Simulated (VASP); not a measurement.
# Sb2Se3 (Pnma) in VASP: single point with PBE+D3(BJ)

Aim: the single point of Sb2Se3 with PBE+D3(BJ).

All numbers are computed with VASP 6.6.1; they aren't measurements. Logs are shortened: lines on timing, memory, paths and dates and some standing lists are left out, and cuts for length are marked.

## (1) The cell of the first run

The structure is orthorhombic, space group Pnma (No. 62). Conventional cell: a = 11.665 Å, b = 3.990 Å, c = 11.360 Å, α = 90.00°, β = 90.00°, γ = 90.00°. Within 3.6 Å of Sb (site symmetry m) lie 7 Se at 2.72 to 3.56 Å. Sb (site symmetry m) has 7 Se at 2.64 to 3.42 Å within 3.5 Å. Se (site symmetry m) has 5 Sb at 2.64 to 3.12 Å within 3.5 Å. Within 4.0 Å of Se (site symmetry m) lie 5 Sb at 2.72 to 3.42 Å and 8 Se at 3.38 to 3.99 Å. Within 4.0 Å of Se (site symmetry m) lie 4 Sb at 2.73 to 3.56 Å and 9 Se at 3.38 to 3.99 Å.

## (2) Single point, PBE+D3(BJ)

The input, INCAR:

```
PREC = Accurate
ENCUT = 520
EDIFF = 1E-6
ISMEAR = 0
SIGMA = 0.03
LREAL = Auto
LASPH = True
NELM = 60
ALGO = Normal
ISIF = 2
LWAVE = False
LCHARG = False
GGA = PE
IVDW = 12
NBANDS = 72
```

The input, KPOINTS:

```
Automatic mesh
0
Gamma
  3 9 3
```

The input, POSCAR:

```
Sb2Se3
1.0
   11.6654160322      0.0000000000      0.0000000000
    0.0000000000      3.9903715114      0.0000000000
    0.0000000000      0.0000000000     11.3600401068
Sb Se
8 12
Direct
    0.0197182551      0.2500000000      0.3292370596
    0.9802817449      0.7500000000      0.6707629404
    0.4802817449      0.7500000000      0.8292370596
    0.5197182551      0.2500000000      0.1707629404
    0.1513270779      0.7500000000      0.0397940397
    0.8486729221      0.2500000000      0.9602059603
    0.3486729221      0.2500000000      0.5397940397
    0.6513270779      0.7500000000      0.4602059603
    0.0558595029      0.2500000000      0.8674617196
    0.9441404971      0.7500000000      0.1325382804
    0.4441404971      0.7500000000      0.3674617196
    0.5558595029      0.2500000000      0.6325382804
    0.1286988383      0.7500000000      0.4467201863
    0.8713011617      0.2500000000      0.5532798137
    0.3713011617      0.2500000000      0.9467201863
    0.6286988383      0.7500000000      0.0532798137
    0.2160943473      0.2500000000      0.1984400826
    0.7839056527      0.7500000000      0.8015599174
    0.2839056527      0.7500000000      0.6984400826
    0.7160943473      0.2500000000      0.3015599174
```

Potentials or basis: VASP PAW PBE potentials, release 64 (Sb, Se).

Run with:

```console
$ cat potpaw_PBE.64/Sb/POTCAR potpaw_PBE.64/Se/POTCAR > POTCAR
$ mpirun -np 1 vasp_std > vasp.out
```

OUTCAR:

```text
PREC = Accurate
   ENCUT = 520
   EDIFF = 1E-6
   ISMEAR = 0
   LREAL = Auto
   LASPH = True
   NELM = 60
   ISIF = 2
   GGA = PE
   IVDW = 12
 IVDW          = 12

 ion  position               nearest neighbor table
   1  0.020  0.250  0.329-  13 2.72  13 2.72  17 2.73  14 3.08  10 3.12  10 3.12
   2  0.980  0.750  0.671-  14 2.72  14 2.72  18 2.73  13 3.08   9 3.12   9 3.12
   3  0.480  0.750  0.829-  15 2.72  15 2.72  19 2.73  16 3.08  12 3.12  12 3.12
   4  0.520  0.250  0.171-  16 2.72  16 2.72  20 2.73  15 3.08  11 3.12  11 3.12
   5  0.151  0.750  0.040-  10 2.64  17 2.79  17 2.79   9 3.01   9 3.01
   6  0.849  0.250  0.960-   9 2.64  18 2.79  18 2.79  10 3.01  10 3.01
   7  0.349  0.250  0.540-  12 2.64  19 2.79  19 2.79  11 3.01  11 3.01
   8  0.651  0.750  0.460-  11 2.64  20 2.79  20 2.79  12 3.01  12 3.01
   9  0.056  0.250  0.867-   6 2.64   5 3.01   5 3.01   2 3.12   2 3.12
  10  0.944  0.750  0.133-   5 2.64   6 3.01   6 3.01   1 3.12   1 3.12
  11  0.444  0.750  0.367-   8 2.64   7 3.01   7 3.01   4 3.12   4 3.12
  12  0.556  0.250  0.633-   7 2.64   8 3.01   8 3.01   3 3.12   3 3.12
  13  0.129  0.750  0.447-   1 2.72   1 2.72   2 3.08
  14  0.871  0.250  0.553-   2 2.72   2 2.72   1 3.08
  15  0.371  0.250  0.947-   3 2.72   3 2.72   4 3.08
  16  0.629  0.750  0.053-   4 2.72   4 2.72   3 3.08
  17  0.216  0.250  0.198-   1 2.73   5 2.79   5 2.79
  18  0.784  0.750  0.802-   2 2.73   6 2.79   6 2.79
  19  0.284  0.750  0.698-   3 2.73   7 2.79   7 2.79
  20  0.716  0.250  0.302-   4 2.73   8 2.79   8 2.79

  LATTYP: Found a simple orthorhombic cell.
 ALAT       =     3.9903715114
 B/A-ratio  =     2.8468627731
 C/A-ratio  =     2.9233909672

  Lattice vectors:

 A1 = (   0.0000000000,   3.9903715114,   0.0000000000)
 A2 = (   0.0000000000,   0.0000000000,  11.3600401068)
 A3 = (  11.6654160322,   0.0000000000,   0.0000000000)

Analysis of symmetry for initial positions (statically):
=====================================================================
 Subroutine PRICEL returns:
 Original cell was already a primitive cell.

 Routine SETGRP: Setting up the symmetry group for a
 simple orthorhombic supercell.

 Subroutine GETGRP returns: Found  8 space group operations
 (whereof  2 operations were pure point group operations)
 out of a pool of  8 trial point group operations.

The static configuration has the point symmetry S_2 .
 The point group associated with its full space group is D_2h.

Analysis of symmetry for dynamics (positions and initial velocities):
=====================================================================
 Subroutine PRICEL returns:
 Original cell was already a primitive cell.

 Routine SETGRP: Setting up the symmetry group for a
 simple orthorhombic supercell.

 Subroutine GETGRP returns: Found  8 space group operations
 (whereof  2 operations were pure point group operations)
 out of a pool of  8 trial point group operations.

The dynamic configuration has the point symmetry S_2 .
 The point group associated with its full space group is D_2h.

 Subroutine INISYM returns: Found  8 space group operations
 (whereof  2 operations are pure point group operations),
 and found     1 'primitive' translations

----------------------------------------------------------------------------------------

                                     Primitive cell

  volume of cell :     528.8024

  direct lattice vectors                    reciprocal lattice vectors
    11.665416032  0.000000000  0.000000000     0.085723475  0.000000000  0.000000000
     0.000000000  3.990371511  0.000000000     0.000000000  0.250603233  0.000000000
     0.000000000  0.000000000 11.360040107     0.000000000  0.000000000  0.088027858

  length of vectors
    11.665416032  3.990371511 11.360040107     0.085723475  0.250603233  0.088027858

  position of ions in fractional coordinates (direct lattice)
     0.019718255  0.250000000  0.329237060
     0.980281745  0.750000000  0.670762940
     0.480281745  0.750000000  0.829237060
     0.519718255  0.250000000  0.170762940
     0.151327078  0.750000000  0.039794040
     0.848672922  0.250000000  0.960205960
[... 12 lines left out ...]
     0.283905653  0.750000000  0.698440083
     0.716094347  0.250000000  0.301559917

  ion indices of the primitive-cell ions
   primitive index   ion index
                 1           1
                 2           2
                 3           3
                 4           4
                 5           5
                 6           6
[... 12 lines left out ...]
                19          19
                20          20

----------------------------------------------------------------------------------------

 KPOINTS: Automatic mesh

Automatic generation of k-mesh.
 Grid dimensions read from file:
 generate k-points for:    3    9    3

 Generating k-lattice:

  Cartesian coordinates                     Fractional coordinates (reciprocal lattice)
     0.028574492  0.000000000  0.000000000     0.333333333  0.000000000  0.000000000
     0.000000000  0.027844804  0.000000000     0.000000000  0.111111111  0.000000000
     0.000000000  0.000000000  0.029342619     0.000000000  0.000000000  0.333333333

  Length of vectors
     0.028574492  0.027844804  0.029342619

  Shift w.r.t. Gamma in fractional coordinates (k-lattice)
     0.000000000  0.000000000  0.000000000

 Subroutine IBZKPT returns following result:
 ===========================================

 Found     20 irreducible k-points:

 Following reciprocal coordinates:
            Coordinates               Weight
  0.000000  0.000000  0.000000      1.000000
  0.333333  0.000000  0.000000      2.000000
  0.000000  0.111111  0.000000      2.000000
  0.333333  0.111111  0.000000      4.000000
  0.000000  0.222222  0.000000      2.000000
  0.333333  0.222222  0.000000      4.000000
[... 12 lines left out ...]
  0.000000  0.444444  0.333333      4.000000
  0.333333  0.444444  0.333333      8.000000
   k-points           NKPTS =     20   k-points in BZ     NKDIM =     20   number of bands    NBANDS=     72
   number of dos      NEDOS =    301   number of ions     NIONS =     20
   total plane-waves  NPLWV = 226800
   dimension x,y,z NGX =    90 NGY =   30 NGZ =   84
   dimension x,y,z NGXF=   180 NGYF=   60 NGZF=  168
   ions per type =               8  12
   NGX,Y,Z   is equivalent  to a cutoff of  12.83, 12.50, 12.29 a.u.
   NGXF,Y,Z  is equivalent  to a cutoff of  25.65, 25.00, 24.59 a.u.
 SYSTEM =  unknown system
   PREC   = accura    normal or accurate (medium, high low for compatibility)
   ISTART =      0    job   : 0-new  1-cont  2-samecut
   ICHARG =      2    charge: 1-file 2-atom 10-const
   ISPIN  =      1    spin polarized calculation?
   LNONCOLLINEAR =      F non collinear calculations
   LSORBIT =      F    spin-orbit coupling
   LASPH  =      T    aspherical Exc in radial PAW
   ENCUT  =  520.0 eV  38.22 Ry    6.18 a.u.  21.69  7.42 21.12*2*pi/ulx,y,z
   NELM   =     60;   NELMIN=  2; NELMDL= -5     # of ELM steps
   EDIFF  = 0.1E-05   stopping-criterion for ELM
   LREAL  =      T    real-space projection
   EDIFFG = 0.1E-04   stopping-criterion for IOM
   NSW    =      0    number of steps for IOM
   IBRION =     -1    ionic relax: 0-MD 1-quasi-New 2-CG
   NFREE  =      0    steps in history (QN), initial steepest desc. (CG)
   ISIF   =      2    stress and relaxation
   ISYM   =      2    0-nonsym 1-usesym 2-fastsym
   POTIM  = 0.5000    time-step for ionic-motion
   TEBEG  =    0.0;   TEEND  =   0.0 temperature during run
   PSTRESS=    0.0 pullay stress
   NELECT =     112.0000    total number of electrons
   NUPDOWN=      -1.0000    fix difference up-down
   EMIN   =  10.00;   EMAX   =-10.00  energy-range for DOS
   EFERMI =   0.00;   METHOD = LEGACY
   ISMEAR =     0;   SIGMA  =   0.03  broadening in eV -4-tet -1-fermi 0-gaus
   EFERMI_NEDOS =   21; number of points for ismear=-14 and -15
   IALGO  =     38    algorithm
   IMIX   =      4    mixing-type and parameters
     AMIX     =   0.40;   BMIX     =  1.00
     AMIX_MAG =   1.60;   BMIX_MAG =  1.00
  volume/ion in A,a.u.               =      26.44       178.43
  Fermi-wavevector in a.u.,A,eV,Ry     =   0.975850  1.844089 12.956598  0.952283
  Thomas-Fermi vector in A             =   2.106422
   LORBIT       =      0    0 simple, 1 ext, 2 COOP (PROOUT), +10 PAW based schemes
   GGA     = PE    functional components
   LHFCALC =     F    Hartree Fock is set to
   AEXX    =    0.0000 exact exchange contribution
   IVDW    =    12    specifies the selected vdW correction
   LEPSILON=     F    determine dielectric tensor
   LRPA    =     F    only Hartree local field effects (RPA)
 non-spin polarized calculation
 Gauss-broadening in eV      SIGMA  =   0.03
  energy-cutoff  :      520.00
  volume of cell :      528.80
 maximum number of plane-waves:     14274
 NGX is ok and might be reduce to    90

 number of electron     111.9999996 magnetization

 Free energy of the ion-electron system (eV)
  ---------------------------------------------------
  ext. energy  EPLUGINS =         0.00000000
  ---------------------------------------------------
  free energy    TOTEN  =       -79.99690872 eV

  energy without entropy =      -79.99690872  energy(sigma->0) =      -79.99690872

 E-fermi :   5.0912     XC(G=0):  -9.4951

 val. band max:        4.9590580129   @ k =   0.3333   0.0000   0.0000
 cond. band min:       5.8198248008   @ k =   0.0000   0.1111   0.0000
 fundamental gap:      0.8607667878
 Fermi energy:         5.0911757857

 k-point     1 :       0.0000    0.0000    0.0000
  band No.  band energies     occupation
      1      -9.3242      2.00000
      2      -8.9207      2.00000
      3      -8.6448      2.00000
      4      -8.5461      2.00000
      5      -8.5173      2.00000
      6      -8.2109      2.00000
[... 60 lines left out ...]
     67       7.3949      0.00000
     68       7.4584      0.00000

 k-point     2 :       0.3333    0.0000    0.0000
  band No.  band energies     occupation
      1      -9.2560      2.00000
      2      -9.0745      2.00000
      3      -8.5749      2.00000
      4      -8.5358      2.00000
      5      -8.4475      2.00000
      6      -8.3226      2.00000
[... 60 lines left out ...]
     67       7.3561      0.00000
     68       7.5150      0.00000

 k-point     3 :       0.0000    0.1111    0.0000
  band No.  band energies     occupation
      1      -9.2404      2.00000
      2      -8.8423      2.00000
      3      -8.5722      2.00000
      4      -8.4759      2.00000
      5      -8.4428      2.00000
      6      -8.1477      2.00000
[... 1196 lines left out ...]
     67       7.8870      0.00000
     68       7.9786      0.00000

 k-point    20 :       0.3333    0.4444    0.3333
  band No.  band energies     occupation
      1      -8.0678      2.00000
      2      -7.9846      2.00000
      3      -7.8672      2.00000
      4      -7.8290      2.00000
      5      -7.6298      2.00000
      6      -7.6028      2.00000
[... 60 lines left out ...]
     67       7.8459      0.00000
     68       7.9383      0.00000
 [bands above 68 left out]

------------------------ aborting loop because EDIFF is reached ----------------------------------------

 Edisp (eV)   -8.12157

 E8    (eV) :    -3.5454

  FORCE on cell =-STRESS in cart. coord.  units (eV):
  Direction    XX          YY          ZZ          XY          YZ          ZX
  --------------------------------------------------------------------------------------
  -------------------------------------------------------------------------------------
  Total       0.13497    -0.11993    -0.03070     0.00000    -0.00000     0.00000
  in kB       0.40894    -0.36337    -0.09301     0.00000    -0.00000     0.00000
  external pressure =       -0.02 kB  Pullay stress =        0.00 kB

 VOLUME and BASIS-vectors are now :
 -----------------------------------------------------------------------------
  energy-cutoff  :      520.00
  volume of cell :      528.80
      direct lattice vectors                 reciprocal lattice vectors
    11.665416032  0.000000000  0.000000000     0.085723475  0.000000000  0.000000000
     0.000000000  3.990371511  0.000000000     0.000000000  0.250603233  0.000000000
     0.000000000  0.000000000 11.360040107     0.000000000  0.000000000  0.088027858

 POSITION                                       TOTAL-FORCE (eV/Angst)
 -----------------------------------------------------------------------------------
      0.23002      0.99759      3.74015        -0.023597     -0.000000     -0.012528
     11.43539      2.99278      7.61989         0.023597      0.000000      0.012528
      5.60269      2.99278      9.42017         0.023597     -0.000000     -0.012528
      6.06273      0.99759      1.93987        -0.023597     -0.000000      0.012528
      1.76529      2.99278      0.45206         0.017475      0.000000     -0.025416
      9.90012      0.99759     10.90798        -0.017475      0.000000      0.025416
[... 12 lines left out ...]
      3.31188      2.99278      7.93431        -0.012137     -0.000000      0.006173
      8.35354      0.99759      3.42573         0.012137      0.000000     -0.006173
 -----------------------------------------------------------------------------------
    total drift:                                0.000000     -0.000000     -0.000000

  FREE ENERGIE OF THE ION-ELECTRON SYSTEM (eV)
  ---------------------------------------------------
  free  energy   TOTEN  =       -88.1184830664 eV

  energy  without entropy=      -88.1184830664  energy(sigma->0) =      -88.11848307
```

It took 19 min on 1 thread of Intel Xeon 8259CL, shared host; peak memory 0.77 GiB.

What came out:

* Free energy: -88.1185 eV
* Pressure: 0.0 GPa
* Largest force: 0.031 eV/Å
* Band gap on the k mesh: 0.86 eV (least direct gap 0.95 eV)
* Dispersion energy per atom: -0.406 eV

Forces in eV/Å, atoms in the order of the input:
```
Sb  -0.024  0.000 -0.013
Sb   0.024  0.000  0.013
Sb   0.024  0.000 -0.013
Sb  -0.024  0.000  0.013
Sb   0.017  0.000 -0.025
Sb  -0.017  0.000  0.025
Sb  -0.017  0.000 -0.025
Sb   0.017  0.000  0.025
Se   0.012  0.000 -0.016
Se  -0.012  0.000  0.016
Se  -0.012  0.000 -0.016
Se   0.012  0.000  0.016
Se   0.019  0.000  0.018
Se  -0.019  0.000 -0.018
Se  -0.019  0.000  0.018
Se   0.019  0.000 -0.018
Se   0.012  0.000  0.006
Se  -0.012  0.000 -0.006
Se  -0.012  0.000  0.006
Se   0.012  0.000 -0.006
```

Caveat: spin-orbit coupling is left out, which moves the levels of the heavy elements. A k mesh can miss the band edges.
